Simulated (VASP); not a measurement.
A run of VASP 6.6.1 is set up as follows.

File INCAR:

```
ALGO     = Normal         # electronic algorithm
EDIFF    = 1E-6           # SCF threshold, eV
ENCUT    = 600            # plane-wave cutoff, eV
GGA      = PE             # functional
GGA_COMPAT= F            
ISIF     = 2              # what is computed and relaxed
ISMEAR   = 0              # smearing method
LASPH    = T              # aspherical terms in the spheres
LCHARG   = F              # write CHGCAR
LMAXMIX  = 6              # l up to which the mixer works
LREAL    = F              # projectors in reciprocal space
LWAVE    = F              # write WAVECAR
NBANDS   = 32             # bands
NELM     = 200            # most SCF steps
PREC     = Accurate       # precision mode
SIGMA    = 0.1            # smearing width, eV
```

Contents of KPOINTS:

```
k-points
0
Gamma
  8 8 8
```

The input POSCAR:

```
Sm3F2
1.0
    5.3705150206      0.0000000000      0.0000000000
    0.0000000000      5.3705150206      0.0000000000
    0.0000000000      0.0000000000      4.8913067216
Sm F
3 2
Direct
    0.5000000000      0.0000000000      0.5000000000
    0.0000000000      0.5000000000      0.5000000000
    0.5000000000      0.5000000000      0.5000000000
    0.0000000000      0.0000000000      0.2644575008
    0.0000000000      0.0000000000      0.7355424992
```

Potentials or basis: VASP PAW PBE potentials, release 64 (Sm_3, F), 4f in core.

Run with:

```sh
$ cat potpaw_PBE.64/Sm_3/POTCAR potpaw_PBE.64/F/POTCAR > POTCAR
$ mpirun -np 1 vasp_std > vasp.out
```

Problem. Predict the pressure.

Solution. 0.5 GPa.

Problem. Estimate the largest force.

Solution. 0.010 eV/Å.

Problem. Predict the band gap on the k mesh.

Solution. Zero (an odd number of electrons rules out a gap without spin polarisation).

Forces on the atoms (eV/Å):
```
Sm   0.000  0.000  0.000
Sm   0.000  0.000  0.000
Sm   0.000  0.000  0.000
F    0.000  0.000  0.010
F    0.000  0.000 -0.010
```

Caveat: spin-orbit coupling is left out, which moves the levels of the heavy elements; the 4f electrons are frozen in the core, so they carry no moment and show no levels; an odd number of electrons without spin polarisation forces a metal; a magnetic or distorted state may lie lower; the run has no spin polarisation. Spin polarisation is off, so any magnetic state and its effect on volume and gap are missing.

The PBE single point behind this (5 atoms in its input) took 3.2 min on one MPI rank of Intel Xeon 6975P-C (Granite Rapids). The host was shared, so the time is rough.
